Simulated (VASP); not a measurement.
# Te2Pt in VASP: further runs

Runs on Te2Pt. Level: PBE+D3(BJ). Tasks: single point.

Everything below comes from runs of VASP 6.6.1. Logs are shortened: lines on timing, memory, paths and dates and some standing lists are left out, and cuts for length are marked.

## 1. The cell of the first run

The cell holds a slab with vacuum, 3 atoms: a = 3.974 Å, b = 3.974 Å, c = 31.438 Å, α = 90.00°, β = 90.00°, γ = 120.00°.

## 2. Single point, PBE+D3(BJ)

INCAR

```
ALGO = Normal
DIPOL = 0.5 0.5 0.500
EDIFF = 1E-6
ENCUT = 400
GGA = PE
GGA_COMPAT = False
IDIPOL = 3
ISIF = 2
ISMEAR = 0
IVDW = 12
LASPH = True
LCHARG = False
LDIPOL = True
LREAL = False
LWAVE = False
NBANDS = 18
NELM = 120
NELMDL = -8
PREC = Accurate
SIGMA = 0.02
```

KPOINTS

```
k-points
0
Gamma
  9 9 1
```

POSCAR

```
Te2Pt
1.0
    3.9740000000      0.0000000000      0.0000000000
   -1.9870000000      3.4415849546      0.0000000000
    0.0000000000      0.0000000000     31.4383923286
Te Pt
2 1
Direct
    0.6666666667      0.3333333333      0.4567566946
    0.3333333333      0.6666666667      0.5432433054
    0.0000000000      0.0000000000      0.5000000000
```

Potentials or basis: VASP PAW PBE potentials, release 64 (Te, Pt).

The run is started by

```
> cat potpaw_PBE.64/Te/POTCAR potpaw_PBE.64/Pt/POTCAR > POTCAR
> mpirun -np 1 vasp_std > vasp.out
```

OUTCAR:

```text
EDIFF = 1E-6
   ENCUT = 400
   GGA = PE
   ISIF = 2
   ISMEAR = 0
   IVDW = 12
   LASPH = True
   LREAL = False
   NELM = 120
   NELMDL = -8
   PREC = Accurate
 IVDW          = 12

 ion  position               nearest neighbor table
   1  0.667  0.333  0.457-   3 2.67   3 2.67   3 2.67   2 3.56   2 3.56   2 3.56
   2  0.333  0.667  0.543-   3 2.67   3 2.67   3 2.67   1 3.56   1 3.56   1 3.56
   3  0.000  0.000  0.500-   1 2.67   2 2.67   2 2.67   1 2.67   1 2.67   2 2.67

  LATTYP: Found a hexagonal cell.
 ALAT       =     3.9740000000
 C/A-ratio  =     7.9110197103

  Lattice vectors:

 A1 = (   3.9740000000,   0.0000000000,   0.0000000000)
 A2 = (  -1.9870000000,   3.4415849546,   0.0000000000)
 A3 = (   0.0000000000,   0.0000000000,  31.4383923286)

Analysis of symmetry for initial positions (statically):
=====================================================================
 Subroutine PRICEL returns:
 Original cell was already a primitive cell.

 Routine SETGRP: Setting up the symmetry group for a
 hexagonal supercell.

 Subroutine GETGRP returns: Found 12 space group operations
 (whereof 12 operations were pure point group operations)
 out of a pool of 24 trial point group operations.

The static configuration has the point symmetry D_3d.

Analysis of symmetry for dynamics (positions and initial velocities):
=====================================================================
 Subroutine PRICEL returns:
 Original cell was already a primitive cell.

 Routine SETGRP: Setting up the symmetry group for a
 hexagonal supercell.

 Subroutine GETGRP returns: Found 12 space group operations
 (whereof 12 operations were pure point group operations)
 out of a pool of 24 trial point group operations.

The dynamic configuration has the point symmetry D_3d.

 Subroutine INISYM returns: Found 12 space group operations
 (whereof 12 operations are pure point group operations),
 and found     1 'primitive' translations

----------------------------------------------------------------------------------------

                                     Primitive cell

  volume of cell :     429.9784

  direct lattice vectors                    reciprocal lattice vectors
     3.974000000  0.000000000  0.000000000     0.251635632  0.145281900  0.000000000
    -1.987000000  3.441584955  0.000000000     0.000000000  0.290563799  0.000000000
     0.000000000  0.000000000 31.438392329     0.000000000  0.000000000  0.031808242

  length of vectors
     3.974000000  3.974000000 31.438392329     0.290563799  0.290563799  0.031808242

  position of ions in fractional coordinates (direct lattice)
     0.666666667  0.333333333  0.456756695
     0.333333333  0.666666667  0.543243305
     0.000000000  0.000000000  0.500000000

  ion indices of the primitive-cell ions
   primitive index   ion index
                 1           1
                 2           2
                 3           3

----------------------------------------------------------------------------------------

 KPOINTS: k-points

Automatic generation of k-mesh.
 Grid dimensions read from file:
 generate k-points for:    9    9    1

 Generating k-lattice:

  Cartesian coordinates                     Fractional coordinates (reciprocal lattice)
     0.027959515  0.016142433  0.000000000     0.111111111  0.000000000  0.000000000
     0.000000000  0.032284867  0.000000000     0.000000000  0.111111111  0.000000000
     0.000000000  0.000000000  0.031808242     0.000000000  0.000000000  1.000000000

  Length of vectors
     0.032284867  0.032284867  0.031808242

  Shift w.r.t. Gamma in fractional coordinates (k-lattice)
     0.000000000  0.000000000  0.000000000

 Subroutine IBZKPT returns following result:
 ===========================================

 Found     12 irreducible k-points:

 Following reciprocal coordinates:
            Coordinates               Weight
  0.000000  0.000000  0.000000      1.000000
  0.111111  0.000000  0.000000      6.000000
  0.222222  0.000000  0.000000      6.000000
  0.333333  0.000000  0.000000      6.000000
  0.444444  0.000000  0.000000      6.000000
  0.111111  0.111111  0.000000      6.000000
  0.222222  0.111111  0.000000     12.000000
  0.333333  0.111111  0.000000     12.000000
  0.444444  0.111111  0.000000      6.000000
  0.222222  0.222222  0.000000      6.000000
  0.333333  0.222222  0.000000     12.000000
  0.333333  0.333333  0.000000      2.000000
   k-points           NKPTS =     12   k-points in BZ     NKDIM =     12   number of bands    NBANDS=     18
   number of dos      NEDOS =    301   number of ions     NIONS =      3
   total plane-waves  NPLWV = 164640
   dimension x,y,z NGX =    28 NGY =   28 NGZ =  210
   dimension x,y,z NGXF=    56 NGYF=   56 NGZF=  420
   ions per type =               2   1
   NGX,Y,Z   is equivalent  to a cutoff of  11.71, 11.71, 11.10 a.u.
   NGXF,Y,Z  is equivalent  to a cutoff of  23.43, 23.43, 22.21 a.u.
 SYSTEM =  unknown system
   PREC   = accura    normal or accurate (medium, high low for compatibility)
   ISTART =      0    job   : 0-new  1-cont  2-samecut
   ICHARG =      2    charge: 1-file 2-atom 10-const
   ISPIN  =      1    spin polarized calculation?
   LNONCOLLINEAR =      F non collinear calculations
   LSORBIT =      F    spin-orbit coupling
   LASPH  =      T    aspherical Exc in radial PAW
   ENCUT  =  400.0 eV  29.40 Ry    5.42 a.u.   6.48  6.48 51.27*2*pi/ulx,y,z
   NELM   =    120;   NELMIN=  2; NELMDL= -8     # of ELM steps
   EDIFF  = 0.1E-05   stopping-criterion for ELM
   LREAL  =      F    real-space projection
   EDIFFG = 0.1E-04   stopping-criterion for IOM
   NSW    =      0    number of steps for IOM
   IBRION =     -1    ionic relax: 0-MD 1-quasi-New 2-CG
   NFREE  =      0    steps in history (QN), initial steepest desc. (CG)
   ISIF   =      2    stress and relaxation
   ISYM   =      2    0-nonsym 1-usesym 2-fastsym
   POTIM  = 0.5000    time-step for ionic-motion
   TEBEG  =    0.0;   TEEND  =   0.0 temperature during run
   PSTRESS=    0.0 pullay stress
   NELECT =      22.0000    total number of electrons
   NUPDOWN=      -1.0000    fix difference up-down
   EMIN   =  10.00;   EMAX   =-10.00  energy-range for DOS
   EFERMI =   0.00;   METHOD = LEGACY
   ISMEAR =     0;   SIGMA  =   0.02  broadening in eV -4-tet -1-fermi 0-gaus
   EFERMI_NEDOS =   21; number of points for ismear=-14 and -15
   IALGO  =     38    algorithm
   IMIX   =      4    mixing-type and parameters
     AMIX     =   0.40;   BMIX     =  1.00
     AMIX_MAG =   1.60;   BMIX_MAG =  1.00
  volume/ion in A,a.u.               =     143.33       967.21
  Fermi-wavevector in a.u.,A,eV,Ry     =   0.607762  1.148504  5.025646  0.369375
  Thomas-Fermi vector in A             =   1.662343
   LORBIT       =      0    0 simple, 1 ext, 2 COOP (PROOUT), +10 PAW based schemes
   GGA     = PE    functional components
   LHFCALC =     F    Hartree Fock is set to
   AEXX    =    0.0000 exact exchange contribution
   IVDW    =    12    specifies the selected vdW correction
   LEPSILON=     F    determine dielectric tensor
   LRPA    =     F    only Hartree local field effects (RPA)
 non-spin polarized calculation
 Gauss-broadening in eV      SIGMA  =   0.02
  energy-cutoff  :      400.00
  volume of cell :      429.98
 maximum number of plane-waves:      7915
 NGX is ok and might be reduce to    28

 number of electron      22.0000002 magnetization

 dipolmoment           0.000000      0.000000     -0.000000 electrons x Angstroem

 Free energy of the ion-electron system (eV)
  ---------------------------------------------------
  ext. energy  EPLUGINS =         0.00000000
  ---------------------------------------------------
  free energy    TOTEN  =       -13.44429275 eV

  energy without entropy =      -13.44429275  energy(sigma->0) =      -13.44429275

 E-fermi :  -2.4170     XC(G=0):  -2.2565

 val. band max:       -2.5314985703   @ k =   0.0000   0.0000   0.0000
 cond. band min:      -1.7495046316   @ k =   0.2222   0.0000   0.0000
 fundamental gap:      0.7819939388
 Fermi energy:        -2.4170470331

 k-point     1 :       0.0000    0.0000    0.0000
  band No.  band energies     occupation
      1     -15.6527      2.00000
      2     -13.4547      2.00000
      3      -7.8673      2.00000
      4      -7.8673      2.00000
      5      -7.7798      2.00000
      6      -6.0313      2.00000
[... 10 lines left out ...]
     17       2.2460      0.00000
     18       2.6785      0.00000

 k-point     2 :       0.1111    0.0000    0.0000
  band No.  band energies     occupation
      1     -15.5132      2.00000
      2     -13.4566      2.00000
      3      -7.8953      2.00000
      4      -7.7972      2.00000
      5      -7.6639      2.00000
      6      -6.1516      2.00000
[... 10 lines left out ...]
     17       2.4220      0.00000
     18       2.7209      0.00000

 k-point     3 :       0.2222    0.0000    0.0000
  band No.  band energies     occupation
      1     -15.1176      2.00000
      2     -13.4710      2.00000
      3      -7.9189      2.00000
      4      -7.6255      2.00000
      5      -7.3710      2.00000
      6      -6.6256      2.00000
[... 10 lines left out ...]
     17       2.9049      0.00000
     18       3.1146      0.00000

 k-point     4 :       0.3333    0.0000    0.0000
  band No.  band energies     occupation
      1     -14.5500      2.00000
      2     -13.5189      2.00000
      3      -8.1741      2.00000
      4      -7.4737      2.00000
      5      -7.3563      2.00000
      6      -6.7377      2.00000
[... 123 lines left out ...]
      4      -7.7377      2.00000
      5      -7.2470      2.00000
      6      -6.5812      2.00000
[... 10 lines left out ...]
     17       4.1367      0.00000
     18       4.1546      0.00000

 k-point    11 :       0.3333    0.2222    0.0000
  band No.  band energies     occupation
      1     -13.8215      2.00000
      2     -13.6057      2.00000
      3      -8.4972      2.00000
      4      -7.6763      2.00000
      5      -7.2944      2.00000
      6      -6.4366      2.00000
[... 10 lines left out ...]
     17       4.5304      0.00000
     18       4.7683      0.00000

 k-point    12 :       0.3333    0.3333    0.0000
  band No.  band energies     occupation
      1     -13.6406      2.00000
      2     -13.6406      2.00000
      3      -8.3598      2.00000
      4      -7.7261      2.00000
      5      -7.7261      2.00000
      6      -6.3353      2.00000
[... 10 lines left out ...]
     17       4.6997      0.00000
     18       4.9169      0.00000

------------------------ aborting loop because EDIFF is reached ----------------------------------------

 vacuum level on the upper side and lower side of the slab       (xc-potential included)        -0.055        -0.055

 Edisp (eV)   -1.04466

 E8    (eV) :    -0.5103

  FORCE on cell =-STRESS in cart. coord.  units (eV):
  Direction    XX          YY          ZZ          XY          YZ          ZX
  --------------------------------------------------------------------------------------
  -------------------------------------------------------------------------------------
  Total       1.06929     1.06929     1.43738    -0.00000     0.00000     0.00000
  in kB       3.98436     3.98436     5.35592    -0.00000     0.00000     0.00000
  external pressure =        4.44 kB  Pullay stress =        0.00 kB

 VOLUME and BASIS-vectors are now :
 -----------------------------------------------------------------------------
  energy-cutoff  :      400.00
  volume of cell :      429.98
      direct lattice vectors                 reciprocal lattice vectors
     3.974000000  0.000000000  0.000000000     0.251635632  0.145281900  0.000000000
    -1.987000000  3.441584955  0.000000000     0.000000000  0.290563799  0.000000000
     0.000000000  0.000000000 31.438392329     0.000000000  0.000000000  0.031808242

 POSITION                                       TOTAL-FORCE (eV/Angst)
 -----------------------------------------------------------------------------------
      1.98700      1.14719     14.35970         0.000000      0.000000     -0.536347
     -0.00000      2.29439     17.07870        -0.000000     -0.000000      0.536347
      0.00000      0.00000     15.71920         0.000000      0.000000      0.000000
 -----------------------------------------------------------------------------------
    total drift:                               -0.000000     -0.000000      0.000000

  FREE ENERGIE OF THE ION-ELECTRON SYSTEM (eV)
  ---------------------------------------------------
  free  energy   TOTEN  =       -14.4889550882 eV

  energy  without entropy=      -14.4889550882  energy(sigma->0) =      -14.48895509

 vacuum level on the upper side and lower side of the slab         2.211         2.211
```

Run time: 2.2 min. Hardware: 1 thread of Intel Xeon (Emerald Rapids), shared host; peak memory 0.44 GiB.

Results:

| Property | Result |
| --- | --- |
| Free energy | -14.4890 eV |
| Largest force | 0.536 eV/Å |
| Band gap on the k mesh | 0.78 eV (least direct gap 1.06 eV) |
| Dispersion energy per atom | -0.348 eV |

Forces in eV/Å, atoms in the order of the input:
```
Te   0.000  0.000 -0.536
Te   0.000  0.000  0.536
Pt   0.000  0.000  0.000
```

Levels at points of the mesh, in eV from the valence-band top:
```
           k point  band 8  band 9  band 10  band 11  band 12  band 13  band 14  band 15
(0.00, 0.00, 0.00)   -1.92   -0.67     0.00     0.00     2.48     2.48     3.86     3.97
```

Caveat: spin-orbit coupling is left out, which moves the levels of the heavy elements.

[end of part 1 of 3]
